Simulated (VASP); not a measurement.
# Fe (P6_3/mmc) in VASP: further runs, part 2 of 2

VASP 6.6.1.

## Step 3: Single point, PBE (volume scaled by 1.04)

Input file INCAR:

```
SYSTEM = Fe
ALGO = Normal ; EDIFF = 1E-6
ENCUT = 520 ; GGA = PE
ISIF = 2 ; ISMEAR = -1
LASPH = .TRUE. ; LCHARG = .FALSE.
LREAL = .FALSE. ; LWAVE = .FALSE.
NBANDS = 24 ; NELM = 80
PREC = Accurate ; SIGMA = 0.1
```

Input file KPOINTS:

```
k-points
0
G
  17 17 5
  0 0 0
```

Input file POSCAR:

```
Fe
1.0
    2.4832794060      0.0000000000      0.0000000000
   -1.2416397030      2.1505830503      0.0000000000
    0.0000000000      0.0000000000      7.9932105925
Fe
4
Direct
    1.0000000000      1.0000000000      0.0000000000
    0.0000000000      0.0000000000      0.5000000000
    0.3333333333      0.6666666667      0.2500000000
    0.6666666667      0.3333333333      0.7500000000
```

Potentials or basis: VASP PAW PBE potentials, release 64 (Fe).

Command:

```
> cat potpaw_PBE.64/Fe/POTCAR > POTCAR
> mpirun -np 1 vasp_std > vasp.out
```

OUTCAR:

```text
SYSTEM = Fe
   EDIFF = 1E-6
   ENCUT = 520
   GGA = PE
   ISIF = 2
   ISMEAR = -1
   LASPH = .TRUE.
   LREAL = .FALSE.
   NELM = 80
   PREC = Accurate

 ion  position               nearest neighbor table
   1  0.000  0.000  0.000-   3 2.46   4 2.46   4 2.46   3 2.46   4 2.46   3 2.46
   2  0.000  0.000  0.500-   3 2.46   4 2.46   4 2.46   3 2.46   4 2.46   3 2.46
   3  0.333  0.667  0.250-   1 2.46   2 2.46   1 2.46   2 2.46   1 2.46   2 2.46
   4  0.667  0.333  0.750-   1 2.46   2 2.46   1 2.46   2 2.46   1 2.46   2 2.46

  LATTYP: Found a hexagonal cell.
 ALAT       =     2.4832794060
 C/A-ratio  =     3.2188124192

  Lattice vectors:

 A1 = (   2.4832794060,   0.0000000000,   0.0000000000)
 A2 = (  -1.2416397030,   2.1505830503,   0.0000000000)
 A3 = (   0.0000000000,   0.0000000000,   7.9932105925)

Analysis of symmetry for initial positions (statically):
=====================================================================
 Subroutine PRICEL returns:
 Original cell was already a primitive cell.

 Routine SETGRP: Setting up the symmetry group for a
 hexagonal supercell.

 Subroutine GETGRP returns: Found 24 space group operations
 (whereof 12 operations were pure point group operations)
[... 165 lines left out ...]
  free energy    TOTEN  =       -32.44548725 eV

  energy without entropy =      -32.20688012  energy(sigma->0) =      -32.32618369

 E-fermi :   6.3795     XC(G=0): -13.5233

 val. band max:        6.3794647247   @ k =   0.2941   0.1176   0.0000
 cond. band min:       6.3814315876   @ k =   0.1765   0.0000   0.2000
 fundamental gap:      0.0019668629
 Fermi energy:         6.3795117984

 k-point     1 :       0.0000    0.0000    0.0000
  band No.  band energies     occupation
      1      -2.2537      2.00000
      2       0.0625      2.00000
      3       0.0688      2.00000
      4       1.7424      2.00000
      5       4.3793      2.00000
      6       4.3835      2.00000
[... 637 lines left out ...]
     23       8.0646      0.00000
     24      13.2459      0.00000

 [... further k-points ...]
[... 5 lines left out ...]
  --------------------------------------------------------------------------------------
  -------------------------------------------------------------------------------------
  Total       -2.8181942     -2.8181942     -2.8911508      0.0000000      0.0000000      0.0000000
  in kB     -105.7738825   -105.7738825   -108.5121258      0.0000000      0.0000000      0.0000000
  external PRESSURE =    -106.6866303 kB  Pullay stress =       0.0000000 kB

 VOLUME and BASIS-vectors are now :
 -----------------------------------------------------------------------------
  energy-cutoff  :      520.00
  volume of cell :       42.69
      direct lattice vectors                 reciprocal lattice vectors
     2.483279406  0.000000000  0.000000000     0.402693309  0.232495090  0.000000000
    -1.241639703  2.150583050  0.000000000     0.000000000  0.464990180  0.000000000
     0.000000000  0.000000000  7.993210592     0.000000000  0.000000000  0.125106175

 POSITION                                       TOTAL-FORCE (eV/Angst)
 -----------------------------------------------------------------------------------
      0.00000      0.00000      0.00000         0.000000     -0.000000      0.000000
      0.00000      0.00000      3.99661         0.000000     -0.000000      0.000000
     -0.00000      1.43372      1.99830         0.000000      0.000000     -0.000000
      1.24164      0.71686      5.99491        -0.000000     -0.000000     -0.000000
 -----------------------------------------------------------------------------------
    total drift:                                0.000000     -0.000000      0.000000

  FREE ENERGIE OF THE ION-ELECTRON SYSTEM (eV)
  ---------------------------------------------------
  free  energy   TOTEN  =       -32.4454872546 eV

  energy  without entropy=      -32.2068801209  energy(sigma->0) =      -32.32618369
```

Run time: 41 s. Hardware: 1 thread of Intel Xeon 6975P-C (Granite Rapids), shared host; peak memory 0.2 GiB.

Results:

```
Free energy            : -32.4455 eV
Pressure               : -10.7 GPa
Band gap on the k mesh : zero (band 16 reaches 7.24 eV, above the bottom of band 17 at 5.63 eV)
```

Stress tensor (GPa, compression positive):
```
-10.58   0.00   0.00
  0.00 -10.58   0.00
  0.00   0.00 -10.85
```

Levels at points of the mesh, in eV from the Fermi level:
| k point | band 13 | band 14 | band 15 | band 16 | band 17 | band 18 | band 19 | band 20 |
| --- | --- | --- | --- | --- | --- | --- | --- | --- |
| (0.00, 0.00, 0.00) | -1.30 | -1.23 | -1.23 | -0.44 | -0.44 | -0.01 | -0.01 | 0.32 |

Caveat: the run has no spin polarisation.

## Step 4: Single point, PBE (volume scaled by 1.08)

Input file INCAR:

```
PREC = Accurate
ENCUT = 520
EDIFF = 1E-6
ISMEAR = -1
SIGMA = 0.1
LREAL = F
LASPH = T
NELM = 60
ALGO = Normal
ISIF = 2
LWAVE = F
LCHARG = F
GGA = PE
NBANDS = 24
```

Input file KPOINTS:

```
Automatic mesh
0
Gamma
  17 17 5
```

Input file POSCAR:

```
Fe
1.0
    2.5147166598      0.0000000000      0.0000000000
   -1.2573583299      2.1778085107      0.0000000000
    0.0000000000      0.0000000000      8.0944012157
Fe
4
Direct
    1.0000000000      1.0000000000      0.0000000000
    0.0000000000      0.0000000000      0.5000000000
    0.3333333333      0.6666666667      0.2500000000
    0.6666666667      0.3333333333      0.7500000000
```

Command:

```
> cat potpaw_PBE.64/Fe/POTCAR > POTCAR
> mpirun -np 1 vasp_std > vasp.out
```

Run time: 43 s. Hardware: 1 thread of Intel Xeon 6975P-C (Granite Rapids), shared host; peak memory 0.21 GiB.

It converged, with:

```
Free energy            : -32.2939 eV
Pressure               : -18.6 GPa
Band gap on the k mesh : zero (band 16 reaches 6.79 eV, above the bottom of band 17 at 5.27 eV)
```

Stress tensor (GPa, compression positive):
```
-18.48   0.00   0.00
  0.00 -18.48   0.00
  0.00   0.00 -18.90
```

Levels at points of the mesh, in eV from the Fermi level:
```
           k point  band 13  band 14  band 15  band 16  band 17  band 18  band 19  band 20
(0.00, 0.00, 0.00)    -1.23    -1.17    -1.17    -0.41    -0.41    -0.01    -0.01     0.30
```

Caveat: the run has no spin polarisation.

## Step 5: The runs side by side

```tsv
cell	gap on the mesh (eV)	pressure (GPa)
a = 2.451, b = 2.451, c = 7.889 Å, angles 90.0, 90.0, 120.0°, 4 atoms	none	-0.7
a = 2.483, b = 2.483, c = 7.993 Å, angles 90.0, 90.0, 120.0°, 4 atoms	none	-10.7
a = 2.515, b = 2.515, c = 8.094 Å, angles 90.0, 90.0, 120.0°, 4 atoms	none	-18.6
```

Alike in all rows: task single point; level PBE; potentials or basis VASP PAW PBE potentials, release 64 (Fe); no spin polarisation; k mesh 17 × 17 × 5; cutoff (eV) 520; smearing fermi-dirac 0.1 eV.

Caveats: the run has no spin polarisation.

Total energies depend on the potentials used, so only differences within one code and one set of settings carry meaning.
